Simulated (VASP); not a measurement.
# MgO (P6_3mc) in VASP: a series of runs

MgO is run at these levels: LDA, PBEsol; tasks: single point.

Everything below comes from runs of VASP 6.6.1. Logs are shortened: lines on timing, memory, paths and dates and some standing lists are left out, and cuts for length are marked.

**1. The cell of the first run**

It takes space group P6_3mc (No. 186, hexagonal). Conventional cell: a = 3.288 Å, b = 3.288 Å, c = 5.034 Å, α = 90.00°, β = 90.00°, γ = 120.00°. Within 2.6 Å of Mg (site symmetry 3m) lie 4 O at 1.97 to 1.99 Å. O (site symmetry 3m) has 4 Mg at 1.97 to 1.99 Å within 2.6 Å.

**2. Single point, LDA**

Contents of INCAR:

```
PREC = Accurate
ENCUT = 600
EDIFF = 1E-6
ISMEAR = 0
SIGMA = 0.01
LREAL = False
LASPH = True
NELM = 120
ALGO = Normal
ISIF = 2
LWAVE = False
LCHARG = False
NBANDS = 16
GGA_COMPAT = False
```

Contents of KPOINTS:

```
regular mesh
0
Gamma
  3 3 2
```

Contents of POSCAR:

```
MgO
1.0
    3.2882172536      0.0000000000      0.0000000000
   -1.6441086268      2.8476796748      0.0000000000
    0.0000000000      0.0000000000      5.0343661375
Mg O
2 2
Direct
    0.3333333333      0.6666666667     -0.0098385294
    0.6666666667      0.3333333333      0.4901614706
    0.3333333333      0.6666666667      0.3848385294
    0.6666666667      0.3333333333      0.8848385294
```

Potentials or basis: VASP PAW LDA potentials, release 64 (Mg, O).

Run with:

```console
> cat potpaw_LDA.64/Mg/POTCAR potpaw_LDA.64/O/POTCAR > POTCAR
> mpirun -np 1 vasp_std > vasp.out
```

OUTCAR:

```text
PREC = Accurate
   ENCUT = 600
   EDIFF = 1E-6
   ISMEAR = 0
   LREAL = False
   LASPH = True
   NELM = 120
   ISIF = 2

 ion  position               nearest neighbor table
   1  0.333  0.667  0.990-   4 1.97   4 1.97   4 1.97   3 1.99   2 3.15   2 3.15   2 3.15   2 3.15
                             2 3.15   2 3.15
   2  0.667  0.333  0.490-   3 1.97   3 1.97   3 1.97   4 1.99   1 3.15   1 3.15   1 3.15   1 3.15
                             1 3.15   1 3.15
   3  0.333  0.667  0.385-   2 1.97   2 1.97   2 1.97   1 1.99
   4  0.667  0.333  0.885-   1 1.97   1 1.97   1 1.97   2 1.99

  LATTYP: Found a hexagonal cell.
 ALAT       =     3.2882172536
 C/A-ratio  =     1.5310320910

  Lattice vectors:

 A1 = (   3.2882172536,   0.0000000000,   0.0000000000)
 A2 = (  -1.6441086268,   2.8476796748,   0.0000000000)
 A3 = (   0.0000000000,   0.0000000000,   5.0343661375)

Analysis of symmetry for initial positions (statically):
=====================================================================
 Subroutine PRICEL returns:
 Original cell was already a primitive cell.

 Routine SETGRP: Setting up the symmetry group for a
 hexagonal supercell.

 Subroutine GETGRP returns: Found 12 space group operations
 (whereof  6 operations were pure point group operations)
 out of a pool of 24 trial point group operations.

The static configuration has the point symmetry C_3v.
 The point group associated with its full space group is C_6v.

Analysis of symmetry for dynamics (positions and initial velocities):
=====================================================================
 Subroutine PRICEL returns:
 Original cell was already a primitive cell.

 Routine SETGRP: Setting up the symmetry group for a
 hexagonal supercell.

 Subroutine GETGRP returns: Found 12 space group operations
 (whereof  6 operations were pure point group operations)
 out of a pool of 24 trial point group operations.

The dynamic configuration has the point symmetry C_3v.
 The point group associated with its full space group is C_6v.

 Subroutine INISYM returns: Found 12 space group operations
 (whereof  6 operations are pure point group operations),
 and found     1 'primitive' translations

----------------------------------------------------------------------------------------

                                     Primitive cell

  volume of cell :      47.1407

  direct lattice vectors                    reciprocal lattice vectors
     3.288217254  0.000000000  0.000000000     0.304116159  0.175581546  0.000000000
    -1.644108627  2.847679675  0.000000000     0.000000000  0.351163092  0.000000000
     0.000000000  0.000000000  5.034366138     0.000000000  0.000000000  0.198634738

  length of vectors
     3.288217254  3.288217254  5.034366138     0.351163092  0.351163092  0.198634738

  position of ions in fractional coordinates (direct lattice)
     0.333333333  0.666666667  0.990161471
     0.666666667  0.333333333  0.490161471
     0.333333333  0.666666667  0.384838529
     0.666666667  0.333333333  0.884838529

  ion indices of the primitive-cell ions
   primitive index   ion index
                 1           1
                 2           2
                 3           3
                 4           4

----------------------------------------------------------------------------------------

 KPOINTS: regular mesh

Automatic generation of k-mesh.
 Grid dimensions read from file:
 generate k-points for:    3    3    2

 Generating k-lattice:

  Cartesian coordinates                     Fractional coordinates (reciprocal lattice)
     0.101372053  0.058527182  0.000000000     0.333333333 -0.000000000  0.000000000
     0.000000000  0.117054364  0.000000000     0.000000000  0.333333333  0.000000000
     0.000000000  0.000000000  0.099317369     0.000000000  0.000000000  0.500000000

  Length of vectors
     0.117054364  0.117054364  0.099317369

  Shift w.r.t. Gamma in fractional coordinates (k-lattice)
     0.000000000  0.000000000  0.000000000

 Subroutine IBZKPT returns following result:
 ===========================================

 Found      6 irreducible k-points:

 Following reciprocal coordinates:
            Coordinates               Weight
  0.000000  0.000000  0.000000      1.000000
  0.333333  0.000000  0.000000      6.000000
  0.333333  0.333333  0.000000      2.000000
  0.000000  0.000000  0.500000      1.000000
  0.333333  0.000000  0.500000      6.000000
  0.333333  0.333333  0.500000      2.000000
   k-points           NKPTS =      6   k-points in BZ     NKDIM =      6   number of bands    NBANDS=     16
   number of dos      NEDOS =    301   number of ions     NIONS =      4
   total plane-waves  NPLWV =  31360
   dimension x,y,z NGX =    28 NGY =   28 NGZ =   40
   dimension x,y,z NGXF=    56 NGYF=   56 NGZF=   80
   ions per type =               2   2
   NGX,Y,Z   is equivalent  to a cutoff of  14.16, 14.16, 13.21 a.u.
   NGXF,Y,Z  is equivalent  to a cutoff of  28.31, 28.31, 26.42 a.u.
 SYSTEM =  unknown system
   PREC   = accura    normal or accurate (medium, high low for compatibility)
   ISTART =      0    job   : 0-new  1-cont  2-samecut
   ICHARG =      2    charge: 1-file 2-atom 10-const
   ISPIN  =      1    spin polarized calculation?
   LNONCOLLINEAR =      F non collinear calculations
   LSORBIT =      F    spin-orbit coupling
   LASPH  =      T    aspherical Exc in radial PAW
   ENCUT  =  600.0 eV  44.10 Ry    6.64 a.u.   6.57  6.57 10.05*2*pi/ulx,y,z
   NELM   =    120;   NELMIN=  2; NELMDL= -5     # of ELM steps
   EDIFF  = 0.1E-05   stopping-criterion for ELM
   LREAL  =      F    real-space projection
   EDIFFG = 0.1E-04   stopping-criterion for IOM
   NSW    =      0    number of steps for IOM
   IBRION =     -1    ionic relax: 0-MD 1-quasi-New 2-CG
   NFREE  =      0    steps in history (QN), initial steepest desc. (CG)
   ISIF   =      2    stress and relaxation
   ISYM   =      2    0-nonsym 1-usesym 2-fastsym
   POTIM  = 0.5000    time-step for ionic-motion
   TEBEG  =    0.0;   TEEND  =   0.0 temperature during run
   PSTRESS=    0.0 pullay stress
   NELECT =      16.0000    total number of electrons
   NUPDOWN=      -1.0000    fix difference up-down
   EMIN   =  10.00;   EMAX   =-10.00  energy-range for DOS
   EFERMI =   0.00;   METHOD = LEGACY
   ISMEAR =     0;   SIGMA  =   0.01  broadening in eV -4-tet -1-fermi 0-gaus
   EFERMI_NEDOS =   21; number of points for ismear=-14 and -15
   IALGO  =     38    algorithm
   IMIX   =      4    mixing-type and parameters
     AMIX     =   0.40;   BMIX     =  1.00
     AMIX_MAG =   1.60;   BMIX_MAG =  1.00
  volume/ion in A,a.u.               =      11.79        79.53
  Fermi-wavevector in a.u.,A,eV,Ry     =   1.141956  2.157984 17.742859  1.304063
  Thomas-Fermi vector in A             =   2.278655
   LORBIT       =      0    0 simple, 1 ext, 2 COOP (PROOUT), +10 PAW based schemes
   GGA     = CA    functional components
   LHFCALC =     F    Hartree Fock is set to
   AEXX    =    0.0000 exact exchange contribution
   IVDW    =     0    specifies the selected vdW correction
   LEPSILON=     F    determine dielectric tensor
   LRPA    =     F    only Hartree local field effects (RPA)
 non-spin polarized calculation
 Gauss-broadening in eV      SIGMA  =   0.01
  energy-cutoff  :      600.00
  volume of cell :       47.14
 maximum number of plane-waves:      1604
 NGX is ok and might be reduce to    28
   NGX = 13   NGY = 13   NGZ = 21

 number of electron      15.9999997 magnetization

 Free energy of the ion-electron system (eV)
  ---------------------------------------------------
  ext. energy  EPLUGINS =         0.00000000
  ---------------------------------------------------
  free energy    TOTEN  =       -26.20177775 eV

  energy without entropy =      -26.20177775  energy(sigma->0) =      -26.20177775

 E-fermi :   0.8778     XC(G=0): -10.2720

 val. band max:        0.7819347235   @ k =   0.0000   0.0000   0.0000
 cond. band min:       4.2035520085   @ k =   0.0000   0.0000   0.0000
 fundamental gap:      3.4216172850
 Fermi energy:         0.8777895694

 k-point     1 :       0.0000    0.0000    0.0000
  band No.  band energies     occupation
      1     -15.1380      2.00000
      2     -14.3024      2.00000
      3      -2.5421      2.00000
      4       0.0961      2.00000
      5       0.0961      2.00000
      6       0.4158      2.00000
[... 8 lines left out ...]
     15      17.0999      0.00000
     16      17.0999      0.00000

 k-point     2 :       0.3333    0.0000    0.0000
  band No.  band energies     occupation
      1     -14.6650      2.00000
      2     -14.1819      2.00000
      3      -1.8505      2.00000
      4      -1.5553      2.00000
      5      -1.0730      2.00000
      6      -0.3351      2.00000
[... 8 lines left out ...]
     15      15.0164      0.00000
     16      16.2723      0.00000

 k-point     3 :       0.3333    0.3333    0.0000
  band No.  band energies     occupation
      1     -14.2679      2.00000
      2     -14.2679      2.00000
      3      -1.9820      2.00000
      4      -1.1578      2.00000
      5      -1.1578      2.00000
      6      -0.5196      2.00000
[... 8 lines left out ...]
     15      13.8120      0.00000
     16      17.5529      0.00000

 k-point     4 :       0.0000    0.0000    0.5000
  band No.  band energies     occupation
      1     -14.7382      2.00000
      2     -14.7382      2.00000
      3      -1.2585      2.00000
      4      -1.2585      2.00000
      5       0.2524      2.00000
      6       0.2524      2.00000
[... 8 lines left out ...]
     15      15.2713      0.00000
     16      15.2713      0.00000

 k-point     5 :       0.3333    0.0000    0.5000
  band No.  band energies     occupation
      1     -14.4222      2.00000
      2     -14.4222      2.00000
      3      -2.0504      2.00000
      4      -2.0504      2.00000
      5      -0.0082      2.00000
      6      -0.0082      2.00000
[... 8 lines left out ...]
     15      15.7594      0.00000
     16      15.7594      0.00000

 k-point     6 :       0.3333    0.3333    0.5000
  band No.  band energies     occupation
      1     -14.2573      2.00000
      2     -14.2573      2.00000
      3      -1.8351      2.00000
      4      -1.8351      2.00000
      5      -1.3332      2.00000
      6      -1.3332      2.00000
[... 8 lines left out ...]
     15      16.4709      0.00000
     16      16.4709      0.00000

------------------------ aborting loop because EDIFF is reached ----------------------------------------

  FORCE on cell =-STRESS in cart. coord.  units (eV):
  Direction    XX          YY          ZZ          XY          YZ          ZX
  --------------------------------------------------------------------------------------
  -------------------------------------------------------------------------------------
  Total       -1.4654976     -1.4654976     -1.4895273      0.0000000      0.0000000      0.0000000
  in kB      -49.8080180    -49.8080180    -50.6247179      0.0000000      0.0000000      0.0000000
  external PRESSURE =     -50.0802513 kB  Pullay stress =       0.0000000 kB

 VOLUME and BASIS-vectors are now :
 -----------------------------------------------------------------------------
  energy-cutoff  :      600.00
  volume of cell :       47.14
      direct lattice vectors                 reciprocal lattice vectors
     3.288217254  0.000000000  0.000000000     0.304116159  0.175581546  0.000000000
    -1.644108627  2.847679675  0.000000000     0.000000000  0.351163092  0.000000000
     0.000000000  0.000000000  5.034366138     0.000000000  0.000000000  0.198634738

 POSITION                                       TOTAL-FORCE (eV/Angst)
 -----------------------------------------------------------------------------------
     -0.00000      1.89845      4.98484         0.000000     -0.000000      0.008307
      1.64411      0.94923      2.46765         0.000000     -0.000000      0.008307
     -0.00000      1.89845      1.93742         0.000000     -0.000000     -0.008307
      1.64411      0.94923      4.45460        -0.000000      0.000000     -0.008307
 -----------------------------------------------------------------------------------
    total drift:                               -0.000000      0.000000      0.002367

  FREE ENERGIE OF THE ION-ELECTRON SYSTEM (eV)
  ---------------------------------------------------
  free  energy   TOTEN  =       -26.2017777546 eV

  energy  without entropy=      -26.2017777546  energy(sigma->0) =      -26.20177775
```

Wall time 12 s (1 thread of Intel Xeon 8259CL, shared host); peak memory 0.15 GiB.

What came out:

| Item | Value |
| --- | --- |
| Free energy | -26.2018 eV |
| Pressure | -5.0 GPa |
| Largest force | 0.008 eV/Å |
| Band gap on the k mesh | 3.42 eV |

Forces in eV/Å, atoms in the order of the input:
```
Mg   0.000  0.000  0.008
Mg   0.000  0.000  0.008
O    0.000  0.000 -0.008
O    0.000  0.000 -0.008
```

Caveat: the k points lie up to 0.74 Å⁻¹ apart.

**3. Single point, PBEsol**

Contents of INCAR:

```
SYSTEM = MgO
PREC = Accurate
ENCUT = 600
EDIFF = 1E-6
ISMEAR = 0
SIGMA = 0.01
LREAL = .False.
LASPH = .True.
NELM = 120
ALGO = Normal
ISIF = 2
LWAVE = .False.
LCHARG = .False.
GGA = PS
NBANDS = 16
GGA_COMPAT = .False.
```

Contents of KPOINTS:

```
regular mesh
0
Gamma
  3 3 2
  0 0 0
```

POSCAR is that of step 2.

Potentials or basis: VASP PAW PBE potentials, release 64 (Mg, O).

Run with:

```console
> cat potpaw_PBE.64/Mg/POTCAR potpaw_PBE.64/O/POTCAR > POTCAR
> mpirun -np 1 vasp_std > vasp.out
```

OUTCAR:

```text
SYSTEM = MgO
   PREC = Accurate
   ENCUT = 600
   EDIFF = 1E-6
   ISMEAR = 0
   LREAL = .False.
   LASPH = .True.
   NELM = 120
   ISIF = 2
   GGA = PS

 ion  position               nearest neighbor table
   1  0.333  0.667  0.990-   4 1.97   4 1.97   4 1.97   3 1.99   2 3.15   2 3.15   2 3.15   2 3.15
                             2 3.15   2 3.15
   2  0.667  0.333  0.490-   3 1.97   3 1.97   3 1.97   4 1.99   1 3.15   1 3.15   1 3.15   1 3.15
                             1 3.15   1 3.15
   3  0.333  0.667  0.385-   2 1.97   2 1.97   2 1.97   1 1.99
   4  0.667  0.333  0.885-   1 1.97   1 1.97   1 1.97   2 1.99

  LATTYP: Found a hexagonal cell.
 ALAT       =     3.2882172536
 C/A-ratio  =     1.5310320910

  Lattice vectors:

 A1 = (   3.2882172536,   0.0000000000,   0.0000000000)
 A2 = (  -1.6441086268,   2.8476796748,   0.0000000000)
 A3 = (   0.0000000000,   0.0000000000,   5.0343661375)

Analysis of symmetry for initial positions (statically):
=====================================================================
 Subroutine PRICEL returns:
 Original cell was already a primitive cell.

[... 160 lines left out ...]
 cond. band min:       4.4011710756   @ k =   0.0000   0.0000   0.0000
 fundamental gap:      3.4094120331
 Fermi energy:         1.0810851685

 k-point     1 :       0.0000    0.0000    0.0000
  band No.  band energies     occupation
      1     -15.1448      2.00000
      2     -14.3369      2.00000
      3      -2.3166      2.00000
      4       0.3094      2.00000
      5       0.3094      2.00000
      6       0.6263      2.00000
[... 91 lines left out ...]
      3      -1.6023      2.00000
      4      -1.6023      2.00000
      5      -1.1134      2.00000
      6      -1.1134      2.00000
[... 8 lines left out ...]
     15      16.7662      0.00000
     16      16.7662      0.00000

------------------------ aborting loop because EDIFF is reached ----------------------------------------

  FORCE on cell =-STRESS in cart. coord.  units (eV):
  Direction    XX          YY          ZZ          XY          YZ          ZX
  --------------------------------------------------------------------------------------
  -------------------------------------------------------------------------------------
  Total        0.2030905      0.2030905      0.0083991      0.0000000      0.0000000      0.0000000
  in kB        6.9024591      6.9024591      0.2854612      0.0000000      0.0000000      0.0000000
  external PRESSURE =       4.6967931 kB  Pullay stress =       0.0000000 kB

 VOLUME and BASIS-vectors are now :
 -----------------------------------------------------------------------------
  energy-cutoff  :      600.00
  volume of cell :       47.14
      direct lattice vectors                 reciprocal lattice vectors
     3.288217254  0.000000000  0.000000000     0.304116159  0.175581546  0.000000000
    -1.644108627  2.847679675  0.000000000     0.000000000  0.351163092  0.000000000
     0.000000000  0.000000000  5.034366138     0.000000000  0.000000000  0.198634738

 POSITION                                       TOTAL-FORCE (eV/Angst)
 -----------------------------------------------------------------------------------
     -0.00000      1.89845      4.98484         0.000000     -0.000000     -0.025163
      1.64411      0.94923      2.46765        -0.000000      0.000000     -0.025163
     -0.00000      1.89845      1.93742         0.000000      0.000000      0.025163
      1.64411      0.94923      4.45460        -0.000000      0.000000      0.025163
 -----------------------------------------------------------------------------------
    total drift:                               -0.000000      0.000000      0.002486

  FREE ENERGIE OF THE ION-ELECTRON SYSTEM (eV)
  ---------------------------------------------------
  free  energy   TOTEN  =       -24.5166530346 eV

  energy  without entropy=      -24.5166530346  energy(sigma->0) =      -24.51665303
```

OSZICAR:

```text
N       E                     dE             d eps       ncg     rms          rms(c)
DAV:   1     0.628052117923E+02    0.62805E+02   -0.79773E+03   192   0.991E+02
DAV:   2    -0.242828618743E+02   -0.87088E+02   -0.80436E+02   264   0.203E+02
DAV:   3    -0.284104349444E+02   -0.41276E+01   -0.41185E+01   216   0.457E+01
DAV:   4    -0.284266944905E+02   -0.16260E-01   -0.16259E-01   240   0.331E+00
DAV:   5    -0.284267790308E+02   -0.84540E-04   -0.84540E-04   208   0.227E-01    0.110E+01
DAV:   6    -0.246203692096E+02    0.38064E+01   -0.10748E+01   192   0.246E+01    0.380E+00
DAV:   7    -0.245472105738E+02    0.73159E-01   -0.15839E-01   192   0.319E+00    0.217E+00
DAV:   8    -0.245186831274E+02    0.28527E-01   -0.94405E-02   208   0.333E+00    0.494E-01
DAV:   9    -0.245162813206E+02    0.24018E-02   -0.36938E-03   232   0.539E-01    0.166E-01
DAV:  10    -0.245166463750E+02   -0.36505E-03   -0.74764E-04   200   0.193E-01    0.145E-02
DAV:  11    -0.245166539180E+02   -0.75430E-05   -0.15375E-05   232   0.258E-02    0.148E-02
DAV:  12    -0.245166530346E+02    0.88342E-06   -0.37912E-06   192   0.173E-02
   1 F= -.24516653E+02 E0= -.24516653E+02  d E =-.696811E-38
```

stdout:

```text
POSCAR found type information on POSCAR MgO
 POSCAR found :  2 types and       4 ions
 scaLAPACK will be used
 -----------------------------------------------------------------------------
|                                                                             |
|                                                                             |
|     You enforced a specific xc type in the INCAR file but a different       |
|     I HOPE YOU KNOW WHAT YOU ARE DOING!                                     |
|                                                                             |
 -----------------------------------------------------------------------------

 LDA part: xc-table for (Slater+PW92), standard interpolation
 POSCAR, INCAR and KPOINTS ok, starting setup
 FFT: planning ... GRIDC
 FFT: planning ... GRID_SOFT
 FFT: planning ... GRID
 WAVECAR not read
 entering main loop
```

Run time: 14 s. Hardware: 1 thread of Intel Xeon 8259CL, shared host; peak memory 0.17 GiB.

Results:

```yaml
Free_energy: -24.5167 eV
Pressure: 0.5 GPa
Largest_force: 0.025 eV/Å
Band_gap_on_the_k_mesh: 3.41 eV
```

Forces in eV/Å, atoms in the order of the input:
```
Mg   0.000  0.000 -0.025
Mg   0.000  0.000 -0.025
O    0.000  0.000  0.025
O    0.000  0.000  0.025
```

Levels at points of the mesh, in eV from the valence-band top:
| k point | band 4 | band 5 | band 6 | band 7 | band 8 | band 9 | band 10 | band 11 | band 12 | band 13 |
| --- | --- | --- | --- | --- | --- | --- | --- | --- | --- | --- |
| (0.00, 0.00, 0.00) | -0.68 | -0.68 | -0.37 | -0.37 | 0.00 | 3.41 | 8.44 | 10.18 | 14.14 | 14.14 |
| (0.00, 0.00, 0.50) | -2.04 | -0.53 | -0.53 | -0.53 | -0.53 | 5.91 | 5.91 | 13.05 | 13.05 | 14.64 |

Caveat: the k points lie up to 0.74 Å⁻¹ apart; the PAW data sets were made with another functional, which shifts forces and pressure a little.
